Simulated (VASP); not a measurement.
Input of a VASP 6.6.1 run:

File INCAR:

```
SYSTEM = LaB6
ALGO = Normal
EDIFF = 1E-6
ENCUT = 500
GGA = PS
GGA_COMPAT = .False.
ISIF = 2
ISMEAR = 0
LASPH = .True.
LCHARG = .False.
LMAXMIX = 6
LREAL = .False.
LWAVE = .False.
NBANDS = 24
NELM = 200
PREC = Accurate
SIGMA = 0.1
```

Contents of KPOINTS:

```
k-points
0
Gamma
  14 14 14
  0 0 0
```

POSCAR

```
LaB6
1.0
    4.1294679900      0.0000000000      0.0000000000
    0.0000000000      4.1294679900      0.0000000000
    0.0000000000      0.0000000000      4.1294679900
La B
1 6
Direct
    0.0000000000      0.0000000000      0.0000000000
    0.8003387736      0.5000000000      0.5000000000
    0.1996612264      0.5000000000      0.5000000000
    0.5000000000      0.5000000000      0.8003387736
    0.5000000000      0.5000000000      0.1996612264
    0.5000000000      0.1996612264      0.5000000000
    0.5000000000      0.8003387736      0.5000000000
```

Potentials or basis: VASP PAW PBE potentials, release 64 (La, B).

Run with:

```sh
$ cat potpaw_PBE.64/La/POTCAR potpaw_PBE.64/B/POTCAR > POTCAR
$ mpirun -np 1 vasp_std > vasp.out
```

Question: What does it give for the band gap on the k mesh?

Answer: Zero (an odd number of electrons rules out a gap without spin polarisation).

Question: Estimate the largest force.

Answer: 0.035 eV/Å.

Forces on the atoms (eV/Å):
```
La   0.000  0.000  0.000
B    0.035  0.000  0.000
B   -0.035  0.000  0.000
B    0.000  0.000  0.035
B    0.000  0.000 -0.035
B    0.000 -0.035  0.000
B    0.000  0.035  0.000
```

Caveat: the PAW data sets were made with another functional, which shifts forces and pressure a little; spin-orbit coupling is left out, which moves the levels of the heavy elements; an odd number of electrons without spin polarisation forces a metal; a magnetic or distorted state may lie lower.

The PBEsol single point behind this (7 atoms in its input) needed 2.9 min of wall time on one MPI rank of Intel Xeon Platinum 8375C (Ice Lake). The host was shared, so the time is rough.
